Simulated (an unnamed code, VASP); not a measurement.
# Si2W in VASP and in the unnamed code

```
Si W
1.0
    -1.66146    1.58266    3.94000
     1.58266   -1.66146    3.94000
     1.62934    1.62934   -3.97212
Si W
2 1
Direct
  0.33300 0.33300 0.00000
  0.66700 0.66700 0.00000
  0.00000 0.00000 0.00000
```

Change from the starting cell: equal xy, yz and zx shear strains of -2 %, crystal datasets.

Alike in both runs: task electric field gradients; functional LDA; k mesh 11 × 11 × 14; occupations fermi-dirac, width 0.05 eV; no spin polarisation.

```csv
,VASP,unnamed code
version,VASP 6.6.1,unnamed code
potentials or method,"VASP PAW LDA potentials, release 64 (Si, W_sv), cutoff 520 eV","all-electron PAW with datasets made for the crystal, scalar-relativistic"
```

|  | VASP | unnamed code | unnamed code less VASP |
| --- | --- | --- | --- |
| pressure (GPa) | -6.2 | -7.0 | -0.76 |
| traceless stress, the component that is largest in VASP (GPa) | 4.17 | 4.14 | -0.024 |
| rms of the force components (eV/Å) | 0.142 | 0.149 | +0.0065 |
| size of Vzz on the site where it differs most (V/Å²) | 138.1 | 158.5 | +20.35 |

LDA's correlation is that of Perdew and Zunger in VASP and of Perdew and Wang (1992) in the unnamed code. Atom by atom the forces differ by 0.007 eV/Å (rms over components). The unnamed code ran all-electron here, and VASP with PAW potentials.

Spin-orbit coupling is off throughout.

Time and hardware:

- unnamed code: 42 s of wall time on 1 thread of an Intel Xeon 6975P-C (Granite Rapids), started by `dft run input.yaml --threads 1 --pin off --max-ram 6144MiB --backend cpu --events-out ev --progress --plain --runs-dir out`.

Each run was timed once on a shared host, so it is rough. A run may also have computed things that aren't shown. The unnamed code was a development build.
